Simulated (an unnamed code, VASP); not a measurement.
Fe in VASP and in the unnamed code

```
Fe
1.0
     0.00000    2.43988    2.43988
     2.43988    0.00000    2.43988
     2.43988    2.43988    0.00000
Fe
2
Direct
  0.12500 0.12500 0.12500
  0.87500 0.87500 0.87500
```

Alike in both runs: task single point; functional LDA; k mesh 13 × 13 × 13; occupations fermi-dirac, width 0.1 eV; no spin polarisation.

|  | VASP | unnamed code |
| --- | --- | --- |
| version | VASP 6.6.1 | unnamed code |
| potentials or method | VASP PAW LDA potentials, release 64 (Fe_sv), cutoff 600 eV | plane waves (420 eV) with PAW, scalar-relativistic |
| valence electrons in the cell | 32 | 32 |

```tsv
	VASP	unnamed code	unnamed code less VASP
pressure (GPa)	-14.7	-12.3	+2.45
```

LDA's correlation is that of Perdew and Zunger in VASP and of Perdew and Wang (1992) in the unnamed code.

Time and hardware:

- unnamed code: 1.7 s of wall time on 2 threads of an Arm Neoverse V1.

Each run was timed once on a shared host, so it is rough. A run may also have computed things that aren't shown. The unnamed code was a development build. These times show the scale of the cost.
